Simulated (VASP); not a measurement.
# Pb (Fm-3m) in VASP: single point with PBE

Aim: the single point of Pb with PBE.

Everything below comes from runs of VASP 6.6.1. Logs are shortened: lines on timing, memory, paths and dates and some standing lists are left out, and cuts for length are marked.

## Step 1: The cell of the first run

Symmetry: Fm-3m, No. 225, cubic system. The conventional cell has a = 5.035 Å, b = 5.035 Å, c = 5.035 Å, α = 90.00°, β = 90.00°, γ = 90.00°. Pb (site symmetry m-3m) has 12 Pb at 3.56 Å within 4.7 Å.

## Step 2: Single point, PBE

INCAR reads:

```
ALGO = Normal
EDIFF = 1E-6
ENCUT = 500
GGA = PE
GGA_COMPAT = False
ISIF = 2
ISMEAR = -1
LASPH = True
LCHARG = False
LREAL = False
LWAVE = False
NBANDS = 36
NELM = 120
PREC = Accurate
SIGMA = 0.0816
```

KPOINTS reads:

```
k-points
0
Gamma
  5 5 5
```

POSCAR reads:

```
Pb
1.0
    5.0351654320      0.0000000000      0.0000000000
    0.0000000000      5.0351654320      0.0000000000
    0.0000000000      0.0000000000      5.0351654320
Pb
4
Direct
    0.0000000000      0.0000000000      0.0000000000
    0.5000000000      0.5000000000      0.0000000000
    0.5000000000      0.0000000000      0.5000000000
    0.0000000000      0.5000000000      0.5000000000
```

Potentials or basis: VASP PAW PBE potentials, release 64 (Pb_d).

Started as:

```
$ cat potpaw_PBE.64/Pb_d/POTCAR > POTCAR
$ mpirun -np 1 vasp_std > vasp.out
```

OUTCAR:

```text
EDIFF = 1E-6
   ENCUT = 500
   GGA = PE
   ISIF = 2
   ISMEAR = -1
   LASPH = True
   LREAL = False
   NELM = 120
   PREC = Accurate

 ion  position               nearest neighbor table
   1  0.000  0.000  0.000-   2 3.56   3 3.56   4 3.56   3 3.56   4 3.56   2 3.56   4 3.56   4 3.56
                             2 3.56   3 3.56   3 3.56   2 3.56
   2  0.500  0.500  0.000-   1 3.56   3 3.56   4 3.56   3 3.56   4 3.56   1 3.56   3 3.56   3 3.56
                             1 3.56   4 3.56   4 3.56   1 3.56
   3  0.500  0.000  0.500-   1 3.56   2 3.56   4 3.56   1 3.56   2 3.56   2 3.56   4 3.56   2 3.56
                             1 3.56   4 3.56   1 3.56   4 3.56
   4  0.000  0.500  0.500-   1 3.56   2 3.56   3 3.56   1 3.56   2 3.56   1 3.56   3 3.56   1 3.56
                             2 3.56   3 3.56   2 3.56   3 3.56

  LATTYP: Found a simple cubic cell.
 ALAT       =     5.0351654320

  Lattice vectors:

 A1 = (   5.0351654320,   0.0000000000,   0.0000000000)
 A2 = (   0.0000000000,   5.0351654320,   0.0000000000)
 A3 = (   0.0000000000,   0.0000000000,   5.0351654320)

Analysis of symmetry for initial positions (statically):
=====================================================================
 Subroutine PRICEL returns following result:

  LATTYP: Found a face centered cubic cell.
 ALAT       =     5.0351654320

  Lattice vectors:

 A1 = (   2.5175827160,  -2.5175827160,   0.0000000000)
 A2 = (   2.5175827160,   0.0000000000,   2.5175827160)
 A3 = (   0.0000000000,  -2.5175827160,   2.5175827160)

   4 primitive cells build up your supercell.

 Routine SETGRP: Setting up the symmetry group for a
 simple cubic supercell.

 Subroutine GETGRP returns: Found 48 space group operations
 (whereof 48 operations were pure point group operations)
 out of a pool of 48 trial point group operations.

The static configuration has the point symmetry O_h .

Analysis of symmetry for dynamics (positions and initial velocities):
=====================================================================
 Subroutine PRICEL returns following result:

  LATTYP: Found a face centered cubic cell.
 ALAT       =     5.0351654320

  Lattice vectors:

 A1 = (   2.5175827160,  -2.5175827160,   0.0000000000)
 A2 = (   2.5175827160,   0.0000000000,   2.5175827160)
 A3 = (   0.0000000000,  -2.5175827160,   2.5175827160)

   4 primitive cells build up your supercell.

 Routine SETGRP: Setting up the symmetry group for a
 simple cubic supercell.

 Subroutine GETGRP returns: Found 48 space group operations
 (whereof 48 operations were pure point group operations)
 out of a pool of 48 trial point group operations.

The dynamic configuration has the point symmetry O_h .

 Subroutine INISYM returns: Found 48 space group operations
 (whereof 48 operations are pure point group operations),
 and found     4 'primitive' translations

----------------------------------------------------------------------------------------

                                     Primitive cell

  volume of cell :      31.9140

  direct lattice vectors                    reciprocal lattice vectors
     2.517582716 -2.517582716  0.000000000     0.198603206 -0.198603206 -0.198603206
     2.517582716  0.000000000  2.517582716     0.198603206  0.198603206  0.198603206
     0.000000000 -2.517582716  2.517582716    -0.198603206 -0.198603206  0.198603206

  length of vectors
     3.560399621  3.560399621  3.560399621     0.343990844  0.343990844  0.343990844

  position of ions in fractional coordinates (direct lattice)
     0.000000000  0.000000000  0.000000000

  ion indices of the primitive-cell ions
   primitive index   ion index
                 1           1

----------------------------------------------------------------------------------------

 KPOINTS: k-points

Automatic generation of k-mesh.
 Grid dimensions read from file:
 generate k-points for:    5    5    5

 Generating k-lattice:

  Cartesian coordinates                     Fractional coordinates (reciprocal lattice)
     0.039720641  0.000000000  0.000000000     0.200000000  0.000000000  0.000000000
     0.000000000  0.039720641  0.000000000     0.000000000  0.200000000  0.000000000
     0.000000000  0.000000000  0.039720641     0.000000000  0.000000000  0.200000000

  Length of vectors
     0.039720641  0.039720641  0.039720641

  Shift w.r.t. Gamma in fractional coordinates (k-lattice)
     0.000000000  0.000000000  0.000000000

 Subroutine IBZKPT returns following result:
 ===========================================

 Found     10 irreducible k-points:

 Following reciprocal coordinates:
            Coordinates               Weight
  0.000000  0.000000  0.000000      1.000000
  0.200000  0.000000  0.000000      6.000000
  0.400000  0.000000  0.000000      6.000000
  0.200000  0.200000  0.000000     12.000000
  0.400000  0.200000  0.000000     24.000000
  0.400000  0.400000  0.000000     12.000000
  0.200000  0.200000  0.200000      8.000000
  0.400000  0.200000  0.200000     24.000000
  0.400000  0.400000  0.200000     24.000000
  0.400000  0.400000  0.400000      8.000000
   k-points           NKPTS =     10   k-points in BZ     NKDIM =     10   number of bands    NBANDS=     36
   number of dos      NEDOS =    301   number of ions     NIONS =      4
   total plane-waves  NPLWV =  64000
   dimension x,y,z NGX =    40 NGY =   40 NGZ =   40
   dimension x,y,z NGXF=    80 NGYF=   80 NGZF=   80
   ions per type =               4
   NGX,Y,Z   is equivalent  to a cutoff of  13.21, 13.21, 13.21 a.u.
   NGXF,Y,Z  is equivalent  to a cutoff of  26.41, 26.41, 26.41 a.u.
 SYSTEM =  unknown system
   PREC   = accura    normal or accurate (medium, high low for compatibility)
   ISTART =      0    job   : 0-new  1-cont  2-samecut
   ICHARG =      2    charge: 1-file 2-atom 10-const
   ISPIN  =      1    spin polarized calculation?
   LNONCOLLINEAR =      F non collinear calculations
   LSORBIT =      F    spin-orbit coupling
   LASPH  =      T    aspherical Exc in radial PAW
   ENCUT  =  500.0 eV  36.75 Ry    6.06 a.u.   9.18  9.18  9.18*2*pi/ulx,y,z
   NELM   =    120;   NELMIN=  2; NELMDL= -5     # of ELM steps
   EDIFF  = 0.1E-05   stopping-criterion for ELM
   LREAL  =      F    real-space projection
   EDIFFG = 0.1E-04   stopping-criterion for IOM
   NSW    =      0    number of steps for IOM
   IBRION =     -1    ionic relax: 0-MD 1-quasi-New 2-CG
   NFREE  =      0    steps in history (QN), initial steepest desc. (CG)
   ISIF   =      2    stress and relaxation
   ISYM   =      2    0-nonsym 1-usesym 2-fastsym
   POTIM  = 0.5000    time-step for ionic-motion
   TEBEG  =    0.0;   TEEND  =   0.0 temperature during run
   PSTRESS=    0.0 pullay stress
   NELECT =      56.0000    total number of electrons
   NUPDOWN=      -1.0000    fix difference up-down
   EMIN   =  10.00;   EMAX   =-10.00  energy-range for DOS
   EFERMI =   0.00;   METHOD = LEGACY
   ISMEAR =    -1;   SIGMA  =   0.08  broadening in eV -4-tet -1-fermi 0-gaus
   EFERMI_NEDOS =   21; number of points for ismear=-14 and -15
   IALGO  =     38    algorithm
   IMIX   =      4    mixing-type and parameters
     AMIX     =   0.40;   BMIX     =  1.00
     AMIX_MAG =   1.60;   BMIX_MAG =  1.00
  volume/ion in A,a.u.               =      31.91       215.37
  Fermi-wavevector in a.u.,A,eV,Ry     =   1.243914  2.350657 21.052602  1.547323
  Thomas-Fermi vector in A             =   2.378204
   LORBIT       =      0    0 simple, 1 ext, 2 COOP (PROOUT), +10 PAW based schemes
   GGA     = PE    functional components
   LHFCALC =     F    Hartree Fock is set to
   AEXX    =    0.0000 exact exchange contribution
   IVDW    =     0    specifies the selected vdW correction
   LEPSILON=     F    determine dielectric tensor
   LRPA    =     F    only Hartree local field effects (RPA)
 non-spin polarized calculation
  energy-cutoff  :      500.00
  volume of cell :      127.66
 maximum number of plane-waves:      3257
 NGX is ok and might be reduce to    40

 number of electron      56.0000015 magnetization

 Free energy of the ion-electron system (eV)
  ---------------------------------------------------
  ext. energy  EPLUGINS =         0.00000000
  ---------------------------------------------------
  free energy    TOTEN  =       -14.22350106 eV

  energy without entropy =      -14.16211645  energy(sigma->0) =      -14.19280875

 E-fermi :   6.9252     XC(G=0):  -9.9399

 val. band max:        6.8624411077   @ k =   0.4000   0.4000   0.0000
 cond. band min:       7.0313890086   @ k =   0.4000   0.2000   0.2000
 fundamental gap:      0.1689479008
 Fermi energy:         6.9252077226

 k-point     1 :       0.0000    0.0000    0.0000
  band No.  band energies     occupation
      1     -10.4474      2.00000
      2     -10.4474      2.00000
      3     -10.4474      2.00000
      4     -10.3683      2.00000
      5     -10.3683      2.00000
      6     -10.3683      2.00000
[... 28 lines left out ...]
     35      11.9566      0.00000
     36      11.9566      0.00000

 k-point     2 :       0.2000    0.0000    0.0000
  band No.  band energies     occupation
      1     -10.4343      2.00000
      2     -10.4120      2.00000
      3     -10.4120      2.00000
      4     -10.3487      2.00000
      5     -10.3475      2.00000
      6     -10.3475      2.00000
[... 28 lines left out ...]
     35      12.3161      0.00000
     36      12.8246      0.00000

 k-point     3 :       0.4000    0.0000    0.0000
  band No.  band energies     occupation
      1     -10.4000      2.00000
      2     -10.3574      2.00000
      3     -10.3165      2.00000
      4     -10.3165      2.00000
      5     -10.3047      2.00000
      6     -10.3047      2.00000
[... 28 lines left out ...]
     35      11.2491      0.00000
     36      11.2491      0.00000

 k-point     4 :       0.2000    0.2000    0.0000
  band No.  band energies     occupation
      1     -10.4007      2.00000
      2     -10.4007      2.00000
      3     -10.3961      2.00000
      4     -10.3302      2.00000
      5     -10.3302      2.00000
      6     -10.3140      2.00000
[... 28 lines left out ...]
     35      11.7639      0.00000
     36      12.8266      0.00000

 k-point     5 :       0.4000    0.2000    0.0000
  band No.  band energies     occupation
      1     -10.3712      2.00000
      2     -10.3435      2.00000
      3     -10.3353      2.00000
      4     -10.3103      2.00000
      5     -10.3004      2.00000
      6     -10.2889      2.00000
[... 28 lines left out ...]
     35      10.1813      0.00000
     36      12.4702      0.00000

 k-point     6 :       0.4000    0.4000    0.0000
  band No.  band energies     occupation
      1     -10.3347      2.00000
      2     -10.2960      2.00000
      3     -10.2960      2.00000
      4     -10.2957      2.00000
      5     -10.2957      2.00000
      6     -10.2951      2.00000
[... 28 lines left out ...]
     35      10.8366      0.00000
     36      12.8475      0.00000

 k-point     7 :       0.2000    0.2000    0.2000
  band No.  band energies     occupation
      1     -10.3852      2.00000
      2     -10.3852      2.00000
      3     -10.3852      2.00000
      4     -10.3115      2.00000
      5     -10.3022      2.00000
      6     -10.3022      2.00000
[... 28 lines left out ...]
     35      13.0599      0.00000
     36      13.0708      0.00000

 k-point     8 :       0.4000    0.2000    0.2000
  band No.  band energies     occupation
      1     -10.3581      2.00000
      2     -10.3347      2.00000
      3     -10.3347      2.00000
      4     -10.3275      2.00000
      5     -10.2773      2.00000
      6     -10.2700      2.00000
[... 28 lines left out ...]
     35      11.6133      0.00000
     36      11.9474      0.00000

 k-point     9 :       0.4000    0.4000    0.2000
  band No.  band energies     occupation
      1     -10.3297      2.00000
      2     -10.3146      2.00000
      3     -10.3146      2.00000
      4     -10.3101      2.00000
      5     -10.2923      2.00000
      6     -10.2923      2.00000
[... 28 lines left out ...]
     35      11.0166      0.00000
     36      12.6715      0.00000

 k-point    10 :       0.4000    0.4000    0.4000
  band No.  band energies     occupation
      1     -10.3246      2.00000
      2     -10.3221      2.00000
      3     -10.3221      2.00000
      4     -10.3221      2.00000
      5     -10.2957      2.00000
      6     -10.2957      2.00000
[... 28 lines left out ...]
     35      12.1583      0.00000
     36      12.1583      0.00000

------------------------ aborting loop because EDIFF is reached ----------------------------------------

  FORCE on cell =-STRESS in cart. coord.  units (eV):
  Direction    XX          YY          ZZ          XY          YZ          ZX
  --------------------------------------------------------------------------------------
  -------------------------------------------------------------------------------------
  Total        0.3108828      0.3108828      0.3108828     -0.0000000     -0.0000000      0.0000000
  in kB        3.9018091      3.9018091      3.9018091     -0.0000000     -0.0000000      0.0000000
  external PRESSURE =       3.9018091 kB  Pullay stress =       0.0000000 kB

 VOLUME and BASIS-vectors are now :
 -----------------------------------------------------------------------------
  energy-cutoff  :      500.00
  volume of cell :      127.66
      direct lattice vectors                 reciprocal lattice vectors
     5.035165432  0.000000000  0.000000000     0.198603206  0.000000000  0.000000000
     0.000000000  5.035165432  0.000000000     0.000000000  0.198603206  0.000000000
     0.000000000  0.000000000  5.035165432     0.000000000  0.000000000  0.198603206

 POSITION                                       TOTAL-FORCE (eV/Angst)
 -----------------------------------------------------------------------------------
      0.00000      0.00000      0.00000        -0.000000      0.000000     -0.000000
      2.51758      2.51758      0.00000         0.000000     -0.000000     -0.000000
      2.51758      0.00000      2.51758        -0.000000     -0.000000     -0.000000
      0.00000      2.51758      2.51758        -0.000000      0.000000      0.000000
 -----------------------------------------------------------------------------------
    total drift:                               -0.000000     -0.000000     -0.000000

  FREE ENERGIE OF THE ION-ELECTRON SYSTEM (eV)
  ---------------------------------------------------
  free  energy   TOTEN  =       -14.2235010608 eV

  energy  without entropy=      -14.1621164473  energy(sigma->0) =      -14.19280875
```

Run time: 41 s. Hardware: 1 thread of Intel Xeon (Emerald Rapids), shared host; peak memory 0.24 GiB.

What came out:

```
Free energy            : -14.2235 eV
Pressure               : 0.4 GPa
Band gap on the k mesh : zero (bands 28 and 29 overlap by 1.96 eV)
```

Caveat: spin-orbit coupling is left out, which moves the levels of the heavy elements.

The gap in the log of VASP goes by the Fermi energy; the results here count the filled bands.